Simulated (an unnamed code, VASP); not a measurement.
## VN in VASP and in the unnamed code

```
CELL_PARAMETERS angstrom
2.87993 0.00000 0.00000
0.00000 4.07284 0.00000
0.00000 0.00000 25.07977
ATOMIC_POSITIONS crystal
V 0.50000 0.50000 0.30717
V 0.00000 0.00000 0.34795
V 0.50000 0.50000 0.41790
V 0.00000 0.00000 0.46600
V 0.50000 0.50000 0.53400
V 0.00000 0.00000 0.58210
V 0.50000 0.50000 0.65205
V 0.00000 0.00000 0.69283
N 0.50000 0.00000 0.29533
N 0.00000 0.50000 0.35674
N 0.50000 0.00000 0.40992
N 0.00000 0.50000 0.47353
N 0.50000 0.00000 0.52647
N 0.00000 0.50000 0.59008
N 0.50000 0.00000 0.64326
N 0.00000 0.50000 0.70467
```

Alike in both runs: functional PBEsol; k mesh 12 × 9 × 1; occupations gaussian, width 0.1 eV; no spin polarisation.

The unnamed code relaxed the structure, and its values are those at the end. VASP's run is a single point on that final structure, the one shown.

|  | VASP | unnamed code |
| --- | --- | --- |
| version | VASP 6.6.1 | unnamed code |
| potentials or method | VASP PAW PBE potentials, release 64 (V_sv, N) | scalar-relativistic, plane waves, PAW |
| plane-wave cutoff (eV) | 520 | 420 |
| valence electrons in the cell | 144 | 144 |

The unnamed code gave:

```
gap on the k mesh at the Fermi level (eV) : none
rms of the force components (eV/Å)        : 0.003
```

Question: Which values does VASP return?

Answer: gap on the k mesh at the Fermi level (eV): none; rms of the force components (eV/Å): 0.016.

VASP's potentials were made for PBE, not for PBEsol. A gap of «none» marks a metal or a gap that the smearing closes.

Time and hardware:

- unnamed code: 8.6 min of wall time on 2 threads of an Arm Neoverse V2, started by `dft run input.yaml --threads 2 --pin off --max-ram 5120MiB --backend cpu --events-out ev --progress --plain --runs-dir out`.

Each time is that of a single run on a host shared with other jobs, which can slow it. The unnamed code's time covers its whole relaxation, of 9 steps. The unnamed code was a development build. These times show the scale of the cost.
